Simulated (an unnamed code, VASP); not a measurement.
# P: VASP and the unnamed code over several settings

```
P
1.0
     1.66943   -5.53695    0.00000
     1.66943    5.53695    0.00000
     0.00000    0.00000    4.60343
P
4
Cartesian
  1.6694 -4.4754 2.7106
  1.6694 4.4754 1.8929
  1.6694 -1.0615 0.4089
  1.6694 1.0615 4.1946
```

Single points on this cell with VASP 6.6.1 and the unnamed code. Each row is one pair of runs. Alike in all rows: spin: off; k mesh: 8 × 8 × 6; smearing: fermi-dirac, width 0.05 eV.

| level | VASP's potentials, cutoff | unnamed code's potentials, cutoff | gap on the k mesh at the Fermi level (eV), VASP | gap on the k mesh at the Fermi level (eV), the unnamed code | least direct gap on the mesh (eV), VASP | least direct gap on the mesh (eV), the unnamed code | pressure (GPa), VASP | pressure (GPa), the unnamed code |
| --- | --- | --- | --- | --- | --- | --- | --- | --- |
| r2SCAN | VASP PAW PBE potentials, release 64 (P), 520 eV | unnamed-code PAW, 500 eV | 0.33 | 0.31 | 0.33 | 0.31 | -2.8 | -2.2 |
| PBE+D4 | VASP PAW PBE potentials, release 64 (P), 500 eV | unnamed-code PAW, 420 eV | 0.19 | 0.17 | 0.19 | 0.17 | -3.7 | -3.4 |
| BLYP | VASP PAW PBE potentials, release 64 (P), 500 eV | unnamed-code PAW, 420 eV | 0.29 | 0.27 | 0.29 | 0.27 | 3.2 | 3.3 |
| SVWN5 | VASP PAW PBE potentials, release 64 (P), 500 eV | unnamed-code PAW, 420 eV | 0.05 | ? | 0.05 | ? | -4.4 | ? |

**Question.** Fill in what the unnamed code gave in row 4.

**Answer.** gap on the k mesh at the Fermi level (eV): 0.04; least direct gap on the mesh (eV): 0.04; pressure (GPa): -4.7.

Wall times: PBE+D4 single point in the unnamed code, 4.8 s on 2 threads. Between them, the runs used 1 to 2 threads of various AMD EPYC and Arm Neoverse processors. The hosts were shared, and the unnamed code was a development build.
